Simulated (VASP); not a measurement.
# GaN (P1) in VASP: single point with PBE+D4

Aim: the single point of GaN with PBE+D4.

Program: VASP 6.6.1. These are calculated values, not measurements. Logs are shortened: lines on timing, memory, paths and dates and some standing lists are left out, and cuts for length are marked.

## (1) The cell of the first run

The typed cell holds 8 atoms: a = 6.361 Å, b = 6.361 Å, c = 3.180 Å, α = 60.00°, β = 60.00°, γ = 60.00°.

## (2) Single point, PBE+D4

Contents of INCAR:

```
SYSTEM = GaN
PREC = Accurate
ENCUT = 520
EDIFF = 1E-6
ISMEAR = -1
SIGMA = 0.15
LREAL = .False.
LASPH = .True.
NELM = 120
ALGO = Normal
ISIF = 2
LWAVE = .False.
LCHARG = .False.
GGA = PE
IVDW = 13
NBANDS = 46
GGA_COMPAT = .False.
```

Contents of KPOINTS:

```
Automatic mesh
0
Gamma
  3 3 3
  0 0 0
```

Contents of POSCAR:

```
GaN
1.0
    0.0000000000      4.4978690000      4.4978690000
    4.4978690000      0.0000000000      4.4978690000
    2.2489340000      2.2489340000      0.0000000000
Ga N
4 4
Direct
    0.0014413492      0.0045959542      0.0291320243
    0.0057854064      0.5012318056     -0.0154006298
    0.5151508414     -0.0126339829     -0.0066836110
    0.4963178118      0.5027470787     -0.0310789467
    0.1495515988      0.1145132284      0.2902990928
    0.0852935023      0.6227204483      0.2974080164
    0.6520156545      0.1265381451      0.1988964549
    0.6108934031      0.6221698542      0.2588779840
```

Potentials or basis: VASP PAW PBE potentials, release 64 (Ga_d, N).

On the command line:

```
cat potpaw_PBE.64/Ga_d/POTCAR potpaw_PBE.64/N/POTCAR > POTCAR
mpirun -np 1 vasp_std > vasp.out
```

OUTCAR:

```text
SYSTEM = GaN
   PREC = Accurate
   ENCUT = 520
   EDIFF = 1E-6
   ISMEAR = -1
   LREAL = .False.
   LASPH = .True.
   NELM = 120
   ISIF = 2
   GGA = PE
   IVDW = 13

 ion  position               nearest neighbor table
   1  0.001  0.005  0.029-   7 1.82   5 1.92   6 2.00   5 2.02
   2  0.006  0.501  0.985-   6 1.80   6 1.87   5 2.02   8 2.05
   3  0.515  0.987  0.993-   8 1.90   5 1.91   7 1.97   7 2.06
   4  0.496  0.503  0.969-   8 1.84   7 1.96   8 1.97   6 2.14
   5  0.150  0.115  0.290-   3 1.91   1 1.92   2 2.02   1 2.02
   6  0.085  0.623  0.297-   2 1.80   2 1.87   1 2.00   4 2.14
   7  0.652  0.127  0.199-   1 1.82   4 1.96   3 1.97   3 2.06
   8  0.611  0.622  0.259-   4 1.84   3 1.90   4 1.97   2 2.05

  LATTYP: Found a base centered orthorhombic cell.
 ALAT       =     6.3609473416
 B/A-ratio  =     1.4142135624
 C/A-ratio  =     0.4999998888

  Lattice vectors:

 A1 = (  -2.2489350000,   2.2489340000,  -4.4978690000)
 A2 = (  -2.2489340000,   2.2489350000,   4.4978690000)
 A3 = (   2.2489340000,   2.2489340000,   0.0000000000)

Analysis of symmetry for initial positions (statically):
=====================================================================
 Subroutine PRICEL returns:
 Original cell was already a primitive cell.

 Routine SETGRP: Setting up the symmetry group for a
 base centered orthorhombic supercell.

 Subroutine GETGRP returns: Found  1 space group operations
 (whereof  1 operations were pure point group operations)
 out of a pool of  8 trial point group operations.

The static configuration has the point symmetry C_1 .

Analysis of symmetry for dynamics (positions and initial velocities):
=====================================================================
 Subroutine PRICEL returns:
 Original cell was already a primitive cell.

 Routine SETGRP: Setting up the symmetry group for a
 base centered orthorhombic supercell.

 Subroutine GETGRP returns: Found  1 space group operations
 (whereof  1 operations were pure point group operations)
 out of a pool of  8 trial point group operations.

The dynamic configuration has the point symmetry C_1 .

 Subroutine INISYM returns: Found  1 space group operations
 (whereof  1 operations are pure point group operations),
 and found     1 'primitive' translations

[... 95 lines left out ...]
   EDIFF  = 0.1E-05   stopping-criterion for ELM
   LREAL  =      F    real-space projection
   EDIFFG = 0.1E-04   stopping-criterion for IOM
   NSW    =      0    number of steps for IOM
   IBRION =     -1    ionic relax: 0-MD 1-quasi-New 2-CG
   NFREE  =      0    steps in history (QN), initial steepest desc. (CG)
   ISIF   =      2    stress and relaxation
   ISYM   =      2    0-nonsym 1-usesym 2-fastsym
   POTIM  = 0.5000    time-step for ionic-motion
   TEBEG  =    0.0;   TEEND  =   0.0 temperature during run
   PSTRESS=    0.0 pullay stress
   NELECT =      72.0000    total number of electrons
   NUPDOWN=      -1.0000    fix difference up-down
   EMIN   =  10.00;   EMAX   =-10.00  energy-range for DOS
   EFERMI =   0.00;   METHOD = LEGACY
   ISMEAR =    -1;   SIGMA  =   0.15  broadening in eV -4-tet -1-fermi 0-gaus
   EFERMI_NEDOS =   21; number of points for ismear=-14 and -15
   IALGO  =     38    algorithm
   IMIX   =      4    mixing-type and parameters
     AMIX     =   0.40;   BMIX     =  1.00
     AMIX_MAG =   1.60;   BMIX_MAG =  1.00
  volume/ion in A,a.u.               =      11.37        76.76
  Fermi-wavevector in a.u.,A,eV,Ry     =   1.514185  2.861394 31.194835  2.292756
  Thomas-Fermi vector in A             =   2.623876
   LORBIT       =      0    0 simple, 1 ext, 2 COOP (PROOUT), +10 PAW based schemes
   GGA     = PE    functional components
   LHFCALC =     F    Hartree Fock is set to
   AEXX    =    0.0000 exact exchange contribution
   IVDW    =    13    specifies the selected vdW correction
   LEPSILON=     F    determine dielectric tensor
   LRPA    =     F    only Hartree local field effects (RPA)
 non-spin polarized calculation
  energy-cutoff  :      520.00
  volume of cell :       91.00
 maximum number of plane-waves:      2470
   NGX = 23   NGY = 23   NGZ = 11

 number of electron      72.0000000 magnetization

 Free energy of the ion-electron system (eV)
  ---------------------------------------------------
  ext. energy  EPLUGINS =         0.00000000
  ---------------------------------------------------
  free energy    TOTEN  =       -47.47310411 eV

  energy without entropy =      -47.47153143  energy(sigma->0) =      -47.47231777

 E-fermi :   6.3620     XC(G=0): -11.7007

 val. band max:        5.4945524997   @ k =   0.0000   0.0000   0.0000
 cond. band min:       7.0443898553   @ k =   0.0000   0.0000   0.0000
 fundamental gap:      1.5498373556
 Fermi energy:         6.3619750435

 k-point     1 :       0.0000    0.0000    0.0000
  band No.  band energies     occupation
      1     -10.7179      2.00000
      2      -9.8977      2.00000
      3      -9.7658      2.00000
      4      -9.4723      2.00000
      5      -8.2158      2.00000
      6      -8.1772      2.00000
[... 675 lines left out ...]
     45      14.3792      0.00000
     46      15.3225      0.00000

------------------------ aborting loop because EDIFF is reached ----------------------------------------

  DFT-D4 for vdW energy calculation

  Edisp (eV):   -3.22317

  FORCE on cell =-STRESS in cart. coord.  units (eV):
  Direction    XX          YY          ZZ          XY          YZ          ZX
  --------------------------------------------------------------------------------------
  -------------------------------------------------------------------------------------
  Total       2.15379     2.34412     0.61125     1.44732    -1.00943    -1.62826
  in kB      37.92214    41.27337    10.76239    25.48331   -17.77320   -28.66909
  external pressure =       29.99 kB  Pullay stress =        0.00 kB

 VOLUME and BASIS-vectors are now :
 -----------------------------------------------------------------------------
  energy-cutoff  :      520.00
  volume of cell :       91.00
      direct lattice vectors                 reciprocal lattice vectors
     0.000000000  4.497869000  4.497869000    -0.111163753  0.111163753  0.111163753
     4.497869000  0.000000000  4.497869000     0.111163753 -0.111163753  0.111163753
     2.248934000  2.248934000  0.000000000     0.222327556  0.222327556 -0.222327556

 POSITION                                       TOTAL-FORCE (eV/Angst)
 -----------------------------------------------------------------------------------
      0.08619      0.07200      0.02715        -0.800727      1.319908      0.927190
      4.46877      2.24032      2.28050         0.765863      1.066515     -2.319145
      6.67495      4.55098      6.75812         0.140456     -0.498798      0.995272
      4.44033      4.41141      4.49366         1.088881      0.881452     -1.120945
      1.16793      1.32553      1.18773        -0.257498     -1.564839     -0.217906
      3.46977      1.05249      3.18455        -1.345866     -0.008961      2.965850
      1.01646      3.37999      3.50183         1.687731     -0.761178     -1.843446
      3.38064      3.32992      5.54616        -1.278841     -0.434098      0.613131
 -----------------------------------------------------------------------------------
    total drift:                               -0.000060      0.000097      0.000127

  FREE ENERGIE OF THE ION-ELECTRON SYSTEM (eV)
  ---------------------------------------------------
  free  energy   TOTEN  =       -50.6962753138 eV

  energy  without entropy=      -50.6947026403  energy(sigma->0) =      -50.69548898
```

stdout:

```text
POSCAR found type information on POSCAR GaN
 POSCAR found :  2 types and       8 ions
 scaLAPACK will be used
 LDA part: xc-table for (Slater+PW92), standard interpolation
 POSCAR, INCAR and KPOINTS ok, starting setup
 FFT: planning ... GRIDC
 FFT: planning ... GRID_SOFT
 FFT: planning ... GRID
 WAVECAR not read
 entering main loop
```

Wall time 50 s (1 thread of AMD EPYC 9R45 (Zen 5), shared host); peak memory 0.2 GiB.

Results:

| Item | Value |
| --- | --- |
| Free energy | -50.6963 eV |
| Pressure | 3.0 GPa |
| Largest force | 3.257 eV/Å |
| Band gap on the k mesh | 1.55 eV |
| Dispersion energy per atom | -0.403 eV |

Forces in eV/Å, atoms in the order of the input:
```
Ga  -0.801  1.320  0.927
Ga   0.766  1.067 -2.319
Ga   0.140 -0.499  0.995
Ga   1.089  0.881 -1.121
N   -0.257 -1.565 -0.218
N   -1.346 -0.009  2.966
N    1.688 -0.761 -1.843
N   -1.279 -0.434  0.613
```

Stress tensor (GPa, compression positive):
```
 3.79  2.55 -2.87
 2.55  4.13 -1.78
-2.87 -1.78  1.08
```

Levels at points of the mesh, in eV from the valence-band top:
```tsv
k point	band 34	band 35	band 36	band 37	band 38	band 39
(0.00, 0.00, 0.00)	-0.16	-0.09	0.00	1.55	3.34	4.46
```

Caveat: the k points lie up to 0.66 Å⁻¹ apart; forces of over 1 eV/Å act on the atoms, so gaps and moduli don't describe the material at rest.
